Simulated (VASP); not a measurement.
# HfSi3O2 (P6/mmm) in VASP: a series of runs

HfSi3O2 is run at these levels: PBE; tasks: relaxation of cell and atoms, single point.

Everything below comes from runs of VASP 6.6.1. Logs are shortened: lines on timing, memory, paths and dates and some standing lists are left out, and cuts for length are marked.

## 1. The cell of the first run

The structure is hexagonal, space group P6/mmm (No. 191). The conventional cell has a = 5.450 Å, b = 5.450 Å, c = 3.193 Å, α = 90.00°, β = 90.00°, γ = 120.00°. Hf (site symmetry 6/mmm) has 6 O at 3.15 Å and 12 Si at 3.16 Å and 2 Hf at 3.19 Å within 4.1 Å. Si (site symmetry mmm) has 4 O at 2.24 Å and 4 Si at 2.73 Å within 3.0 Å. O (site symmetry -6m2) has 6 Si at 2.24 Å within 3.0 Å.

The cell was generated, and may not be a known phase.

## 2. Relaxation of cell and atoms, PBE

The input, INCAR:

```
SYSTEM = HfSi3O2
ALGO = Normal ; EDIFF = 1E-7
EDIFFG = -0.08 ; ENCUT = 600
GGA = PE ; GGA_COMPAT = .FALSE.
IBRION = 2 ; ISIF = 3
ISMEAR = 0 ; LASPH = .TRUE.
LCHARG = .FALSE. ; LREAL = .FALSE.
LWAVE = .FALSE. ; NELM = 120
NELMIN = 4 ; NSW = 36
PREC = Accurate ; SIGMA = 0.2
```

The input, KPOINTS:

```
k-points
0
G
  4 4 5
  0 0 0
```

The input, POSCAR:

```
HfSi3O2
1.0
    5.4504150700      0.0000000000      0.0000000000
   -2.7252075300      4.7201979100      0.0000000000
    0.0000000000      0.0000000000      3.1931536100
Hf Si O
1 3 2
Direct
    0.0000000000      0.0000000000      0.5000000000
    0.0000000000      0.5000000000      0.0000000000
    0.5000000000      0.5000000000      0.0000000000
    0.5000000000      0.0000000000      0.0000000000
    0.6666666700      0.3333333300      0.5000000000
    0.3333333300      0.6666666700      0.5000000000
```

Potentials or basis: VASP PAW PBE potentials, release 64 (Hf_pv, Si, O).

On the command line:

```sh
$ cat potpaw_PBE.64/Hf_pv/POTCAR potpaw_PBE.64/Si/POTCAR potpaw_PBE.64/O/POTCAR > POTCAR
$ mpirun -np 1 vasp_std > vasp.out
```

OUTCAR:

```text
SYSTEM = HfSi3O2
   EDIFF = 1E-7
   EDIFFG = -0.08
   ENCUT = 600
   GGA = PE
   IBRION = 2
   ISIF = 3
   ISMEAR = 0
   LASPH = .TRUE.
   LREAL = .FALSE.
   NELM = 120
   NELMIN = 4
   NSW = 36
   PREC = Accurate

 ion  position               nearest neighbor table
   1  0.000  0.000  0.500-   2 3.16   2 3.16   2 3.16   2 3.16   4 3.16   4 3.16   4 3.16   4 3.16
                             3 3.16   3 3.16   3 3.16   3 3.16
   2  0.000  0.500  0.000-   5 2.24   6 2.24   5 2.24   6 2.24   3 2.73   3 2.73   4 2.73   4 2.73
                             1 3.16   1 3.16   1 3.16   1 3.16
   3  0.500  0.500  0.000-   5 2.24   6 2.24   5 2.24   6 2.24   4 2.73   4 2.73   2 2.73   2 2.73
                             1 3.16   1 3.16   1 3.16   1 3.16
   4  0.500  0.000  0.000-   5 2.24   6 2.24   5 2.24   6 2.24   3 2.73   3 2.73   2 2.73   2 2.73
                             1 3.16   1 3.16   1 3.16   1 3.16
   5  0.667  0.333  0.500-   4 2.24   4 2.24   2 2.24   2 2.24   3 2.24   3 2.24
   6  0.333  0.667  0.500-   4 2.24   4 2.24   2 2.24   2 2.24   3 2.24   3 2.24

  LATTYP: Found a hexagonal cell.
 ALAT       =     5.4504150700
 C/A-ratio  =     0.5858551264

  Lattice vectors:

 A1 = (   5.4504150700,   0.0000000000,   0.0000000000)
 A2 = (  -2.7252075300,   4.7201979100,   0.0000000000)
 A3 = (   0.0000000000,   0.0000000000,   3.1931536100)

Analysis of symmetry for initial positions (statically):
=====================================================================
 Subroutine PRICEL returns:
 Original cell was already a primitive cell.

 Routine SETGRP: Setting up the symmetry group for a
 hexagonal supercell.

 Subroutine GETGRP returns: Found 24 space group operations
 (whereof 24 operations were pure point group operations)
 out of a pool of 24 trial point group operations.

The static configuration has the point symmetry D_6h.

Analysis of symmetry for dynamics (positions and initial velocities):
=====================================================================
 Subroutine PRICEL returns:
 Original cell was already a primitive cell.

 Routine SETGRP: Setting up the symmetry group for a
 hexagonal supercell.

 Subroutine GETGRP returns: Found 24 space group operations
 (whereof 24 operations were pure point group operations)
 out of a pool of 24 trial point group operations.

The dynamic configuration has the point symmetry D_6h.

 Subroutine INISYM returns: Found 24 space group operations
 (whereof 24 operations are pure point group operations),
 and found     1 'primitive' translations

----------------------------------------------------------------------------------------

                                     Primitive cell

  volume of cell :      82.1504

  direct lattice vectors                    reciprocal lattice vectors
     5.450415070  0.000000000  0.000000000     0.183472265  0.105927762  0.000000000
    -2.725207530  4.720197910  0.000000000     0.000000000  0.211855524  0.000000000
     0.000000000  0.000000000  3.193153610     0.000000000  0.000000000  0.313170026

  length of vectors
     5.450415070  5.450415066  3.193153610     0.211855524  0.211855524  0.313170026

  position of ions in fractional coordinates (direct lattice)
     0.000000000  0.000000000  0.500000000
     0.000000000  0.500000000  0.000000000
     0.500000000  0.500000000  0.000000000
     0.500000000  0.000000000  0.000000000
     0.666666670  0.333333330  0.500000000
     0.333333330  0.666666670  0.500000000

  ion indices of the primitive-cell ions
   primitive index   ion index
                 1           1
                 2           2
                 3           3
                 4           4
                 5           5
                 6           6

----------------------------------------------------------------------------------------

 KPOINTS: k-points

Automatic generation of k-mesh.
 Grid dimensions read from file:
 generate k-points for:    4    4    5

 Generating k-lattice:

  Cartesian coordinates                     Fractional coordinates (reciprocal lattice)
     0.045868066  0.026481940  0.000000000     0.250000000  0.000000000  0.000000000
     0.000000000  0.052963881  0.000000000     0.000000000  0.250000000  0.000000000
     0.000000000  0.000000000  0.062634005     0.000000000  0.000000000  0.200000000

  Length of vectors
     0.052963881  0.052963881  0.062634005

  Shift w.r.t. Gamma in fractional coordinates (k-lattice)
     0.000000000  0.000000000  0.000000000

 Subroutine IBZKPT returns following result:
 ===========================================

 Found     12 irreducible k-points:

 Following reciprocal coordinates:
            Coordinates               Weight
  0.000000  0.000000  0.000000      1.000000
  0.250000  0.000000  0.000000      6.000000
  0.500000  0.000000  0.000000      3.000000
  0.250000  0.250000  0.000000      6.000000
  0.000000  0.000000  0.200000      2.000000
  0.250000  0.000000  0.200000     12.000000
  0.500000  0.000000  0.200000      6.000000
  0.250000  0.250000  0.200000     12.000000
  0.000000  0.000000  0.400000      2.000000
  0.250000  0.000000  0.400000     12.000000
  0.500000  0.000000  0.400000      6.000000
  0.250000  0.250000  0.400000     12.000000
   k-points           NKPTS =     12   k-points in BZ     NKDIM =     12   number of bands    NBANDS=     21
   number of dos      NEDOS =    301   number of ions     NIONS =      6
   total plane-waves  NPLWV =  64512
   dimension x,y,z NGX =    48 NGY =   48 NGZ =   28
   dimension x,y,z NGXF=    96 NGYF=   96 NGZF=   56
   ions per type =               1   3   2
   NGX,Y,Z   is equivalent  to a cutoff of  14.64, 14.64, 14.58 a.u.
   NGXF,Y,Z  is equivalent  to a cutoff of  29.28, 29.28, 29.16 a.u.
 SYSTEM =  HfSi3O2
   PREC   = accura    normal or accurate (medium, high low for compatibility)
   ISTART =      0    job   : 0-new  1-cont  2-samecut
   ICHARG =      2    charge: 1-file 2-atom 10-const
   ISPIN  =      1    spin polarized calculation?
   LNONCOLLINEAR =      F non collinear calculations
   LSORBIT =      F    spin-orbit coupling
   LASPH  =      T    aspherical Exc in radial PAW
   ENCUT  =  600.0 eV  44.10 Ry    6.64 a.u.  10.89 10.89  6.38*2*pi/ulx,y,z
   NELM   =    120;   NELMIN=  4; NELMDL= -5     # of ELM steps
   EDIFF  = 0.1E-06   stopping-criterion for ELM
   LREAL  =      F    real-space projection
   EDIFFG = -.8E-01   stopping-criterion for IOM
   NSW    =     36    number of steps for IOM
   IBRION =      2    ionic relax: 0-MD 1-quasi-New 2-CG
   NFREE  =      1    steps in history (QN), initial steepest desc. (CG)
   ISIF   =      3    stress and relaxation
   ISYM   =      2    0-nonsym 1-usesym 2-fastsym
   POTIM  = 0.5000    time-step for ionic-motion
   TEBEG  =    0.0;   TEEND  =   0.0 temperature during run
   PSTRESS=    0.0 pullay stress
   NELECT =      34.0000    total number of electrons
   NUPDOWN=      -1.0000    fix difference up-down
   EMIN   =  10.00;   EMAX   =-10.00  energy-range for DOS
   EFERMI =   0.00;   METHOD = LEGACY
   ISMEAR =     0;   SIGMA  =   0.20  broadening in eV -4-tet -1-fermi 0-gaus
   EFERMI_NEDOS =   21; number of points for ismear=-14 and -15
   IALGO  =     38    algorithm
   IMIX   =      4    mixing-type and parameters
     AMIX     =   0.40;   BMIX     =  1.00
     AMIX_MAG =   1.60;   BMIX_MAG =  1.00
  volume/ion in A,a.u.               =      13.69        92.40
  Fermi-wavevector in a.u.,A,eV,Ry     =   1.220013  2.305491 20.251357  1.488433
  Thomas-Fermi vector in A             =   2.355246
   LORBIT       =      0    0 simple, 1 ext, 2 COOP (PROOUT), +10 PAW based schemes
   GGA     = PE    functional components
   LHFCALC =     F    Hartree Fock is set to
   AEXX    =    0.0000 exact exchange contribution
   IVDW    =     0    specifies the selected vdW correction
   LEPSILON=     F    determine dielectric tensor
   LRPA    =     F    only Hartree local field effects (RPA)
 conjugate gradient relaxation of ions
 non-spin polarized calculation
 Gauss-broadening in eV      SIGMA  =   0.20
  energy-cutoff  :      600.00
  volume of cell :       82.15
 maximum number of plane-waves:      2756
 NGX is ok and might be reduce to    48
   NGX = 21   NGY = 21   NGZ = 13

--------------------------------------- Ionic step        1  -------------------------------------------

 number of electron      33.9999995 magnetization

 Free energy of the ion-electron system (eV)
  ---------------------------------------------------
  ext. energy  EPLUGINS =         0.00000000
  ---------------------------------------------------
  free energy    TOTEN  =       -36.14359769 eV

  energy without entropy =      -36.10504349  energy(sigma->0) =      -36.12432059

------------------------ aborting loop because EDIFF is reached ----------------------------------------

  FORCE on cell =-STRESS in cart. coord.  units (eV):
  Direction    XX          YY          ZZ          XY          YZ          ZX
  --------------------------------------------------------------------------------------
  -------------------------------------------------------------------------------------
  Total        2.3286124      2.3286124     -5.2040247      0.0000000      0.0000000     -0.0000000
  in kB       45.4148818     45.4148818   -101.4939926      0.0000000      0.0000000     -0.0000000
  external PRESSURE =      -3.5547430 kB  Pullay stress =       0.0000000 kB
[... 225 lines left out ...]
  energy  without entropy=      -36.7206977662  energy(sigma->0) =      -36.73682874

--------------------------------------- Ionic step        7  -------------------------------------------

 number of electron      33.9999996 magnetization

 Free energy of the ion-electron system (eV)
  ---------------------------------------------------
  ext. energy  EPLUGINS =         0.00000000
  ---------------------------------------------------
  free energy    TOTEN  =       -36.76804135 eV

  energy without entropy =      -36.73543441  energy(sigma->0) =      -36.75173788

 E-fermi :   7.8830     XC(G=0): -11.2327

 val. band max:        7.8464445612   @ k =   0.2500   0.0000   0.2000
 cond. band min:       7.9515600931   @ k =   0.5000   0.0000   0.4000
 fundamental gap:      0.1051155319
 Fermi energy:         7.8830290583

 k-point     1 :       0.0000    0.0000    0.0000
  band No.  band energies     occupation
      1     -23.5506      2.00000
      2     -23.5506      2.00000
      3     -22.7935      2.00000
      4     -13.2349      2.00000
      5     -12.5944      2.00000
      6      -2.3089      2.00000
[... 310 lines left out ...]
  FREE ENERGIE OF THE ION-ELECTRON SYSTEM (eV)
  ---------------------------------------------------
  free  energy   TOTEN  =       -36.7680413451 eV

  energy  without entropy=      -36.7354344058  energy(sigma->0) =      -36.75173788

 reached required accuracy - stopping structural energy minimisation
```

It took 6 min on 1 thread of Intel Xeon (Emerald Rapids), shared host; peak memory 0.26 GiB.

Results:

| Property | Result |
| --- | --- |
| Free energy | -36.7680 eV |
| Relaxed volume | 13.70 Å³/atom |
| Relaxed cell | a = 5.807 Å, b = 5.807 Å, c = 2.815 Å, α = 90.00°, β = 90.00°, γ = 120.00° |
| Space group after relaxing (to 0.1 Å) | P6/mmm (No. 191) |
| Energy gained by relaxing | 104.1 meV/atom |
| Ionic steps | 7 |
| Pressure after relaxing | 0.0 GPa |
| Band gap on the k mesh | zero (bands 17 and 18 overlap by 0.34 eV) |

Step by step:
| step | energy change (eV) | largest force (eV/Å) | pressure (GPa) | volume (Å³) |
| --- | --- | --- | --- | --- |
| 1 | 0.0000 | 0.0000 | -0.36 | 82.15 |
| 2 | -0.3126 | 0.0000 | 0.49 | 81.69 |
| 3 | -0.4682 | 0.0000 | 5.01 | 79.03 |
| 4 | -0.6032 | 0.0000 | 2.55 | 80.44 |
| 5 | -0.6063 | 0.0000 | 2.85 | 80.25 |
| 6 | -0.6094 | 0.0000 | -2.39 | 84.05 |
| 7 | -0.6244 | 0.0000 | 0.00 | 82.21 |

Final structure:
```
CELL_PARAMETERS angstrom
5.80653 0.00000 0.00000
-2.90326 5.02860 0.00000
0.00000 0.00000 2.81541
ATOMIC_POSITIONS crystal
Hf 0.00000 0.00000 0.50000
Si 0.00000 0.50000 0.00000
Si 0.50000 0.50000 0.00000
Si 0.50000 0.00000 0.00000
O 0.66667 0.33333 0.50000
O 0.33333 0.66667 0.50000
```

Caveat: the k points lie up to 0.45 Å⁻¹ apart in the final cell; spin-orbit coupling is left out, which moves the levels of the heavy elements.

[end of part 1 of 3]

The gap in the log of VASP goes by the Fermi energy; the results here count the filled bands.